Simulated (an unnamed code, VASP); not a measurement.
Sb2S3 in VASP and in the unnamed code

The input INCAR:

```
SYSTEM = Sb2S3
ALGO = Normal ; EDIFF = 1E-7
EDIFFG = -0.02 ; ENCUT = 500
GGA = PE ; GGA_COMPAT = .FALSE.
IBRION = 2 ; ISIF = 3
ISMEAR = 0 ; LASPH = .TRUE.
LCHARG = .FALSE. ; LREAL = .FALSE.
LWAVE = .FALSE. ; NELM = 120
NELMIN = 4 ; NSW = 70
PREC = Accurate ; SIGMA = 0.02
```

KPOINTS

```
k-points
0
G
  2 6 2
  0 0 0
```

File POSCAR:

```
Sb2S3
1.0
   11.8001184500      0.0000000000      0.0000000000
    0.0000000000      3.8447330000      0.0000000000
    0.0000000000      0.0000000000     11.3671407700
Sb S
8 12
Direct
    0.8573504100      0.7500000000      0.4655836200
    0.1426496100      0.2500000000      0.5344163800
    0.6426495900      0.2500000000      0.9655836200
    0.3573504100      0.7500000000      0.0344163800
    0.9669436200      0.2500000000      0.1730826600
    0.0330564000      0.7500000000      0.8269173500
    0.5330563800      0.7500000000      0.6730826500
    0.4669435900      0.2500000000      0.3269173200
    0.8759271500      0.7500000000      0.0614694900
    0.1240728400      0.2500000000      0.9385305000
    0.6240728500      0.2500000000      0.5614695000
    0.3759271500      0.7500000000      0.4385305000
    0.0485414500      0.7500000000      0.3792320500
    0.9514585700      0.2500000000      0.6207679500
    0.4514585400      0.2500000000      0.8792320500
    0.5485414300      0.7500000000      0.1207679600
    0.3002492800      0.2500000000      0.1885476100
    0.6997507200      0.7500000000      0.8114523900
    0.1997507400      0.7500000000      0.6885476100
    0.8002492800      0.2500000000      0.3114523900
```

Input for the unnamed code:

```yaml
crystal:
  lattice:
    - [11.80011845, 0.0, 0.0]
    - [0.0, 3.844733, 0.0]
    - [0.0, 0.0, 11.36714077]
  atoms:
    - { symbol: Sb, position: [0.85735041, 0.75, 0.46558362] }
    - { symbol: Sb, position: [0.14264961, 0.25, 0.53441638] }
    - { symbol: Sb, position: [0.64264959, 0.25, 0.96558362] }
    - { symbol: Sb, position: [0.35735041, 0.75, 0.03441638] }
    - { symbol: Sb, position: [0.96694362, 0.25, 0.17308266] }
    - { symbol: Sb, position: [0.0330564, 0.75, 0.82691735] }
    - { symbol: Sb, position: [0.53305638, 0.75, 0.67308265] }
    - { symbol: Sb, position: [0.46694359, 0.25, 0.32691732] }
    - { symbol: S, position: [0.87592715, 0.75, 0.06146949] }
    - { symbol: S, position: [0.12407284, 0.25, 0.9385305] }
    - { symbol: S, position: [0.62407285, 0.25, 0.5614695] }
    - { symbol: S, position: [0.37592715, 0.75, 0.4385305] }
    - { symbol: S, position: [0.04854145, 0.75, 0.37923205] }
    - { symbol: S, position: [0.95145857, 0.25, 0.62076795] }
    - { symbol: S, position: [0.45145854, 0.25, 0.87923205] }
    - { symbol: S, position: [0.54854143, 0.75, 0.12076796] }
    - { symbol: S, position: [0.30024928, 0.25, 0.18854761] }
    - { symbol: S, position: [0.69975072, 0.75, 0.81145239] }
    - { symbol: S, position: [0.19975074, 0.75, 0.68854761] }
    - { symbol: S, position: [0.80024928, 0.25, 0.31145239] }
basis:
  ecutwfc: 420
kpoints:
  mp_grid: { grid: [2, 6, 2] }
hamiltonian:
  xc: pbe
scf:
  occupations: { method: gaussian, width: 0.02 }
output:
  forces: true
  stress: true
  eigenvalues: true
relax:
  adjacent_minimum: "off"
  f_tol: 0.02
  max_steps: 50
  cell: { stress_tol: 0.1 }
```

Alike in both runs: task relaxation of cell and atoms; functional PBE; k mesh 2 × 6 × 2; occupations gaussian, width 0.02 eV; no spin polarisation.

```csv
,VASP,unnamed code
version,VASP 6.6.1,unnamed code
potentials or method,"VASP PAW PBE potentials, release 64 (Sb, S)","scalar-relativistic, plane waves, PAW"
plane-wave cutoff (eV),500,420
valence electrons in the cell,112,192
```

The unnamed code gave:

| Property | Result |
| --- | --- |
| gap on the k mesh at the Fermi level, each at its own relaxed structure (eV) | 1.33 |
| relaxed volume (Å³/atom) | 26.51 |
| relaxed length of the cell vector where the two differ most in proportion (Å) | 12.180 |

Task: Estimate VASP's values.

Result: gap on the k mesh at the Fermi level, each at its own relaxed structure (eV): 1.32; relaxed volume (Å³/atom): 26.26; relaxed length of the cell vector where the two differ most in proportion (Å): 12.078.

VASP's potentials hold 112 valence electrons a cell and the unnamed code's 192, so a difference there can come from the potentials and not from the codes.

Neither program's run includes spin-orbit coupling.

How long it took:

- unnamed code: 7.4 min of wall time on 1 thread of an Arm Neoverse V2, started by `dft run input.yaml --threads 1 --pin off --max-ram 2560MiB --backend cpu --events-out ev --progress --plain --runs-dir out`.

Each run was timed once on a shared host, so it is rough. The unnamed code's time covers its whole relaxation, of 7 steps. The unnamed code was a development build.
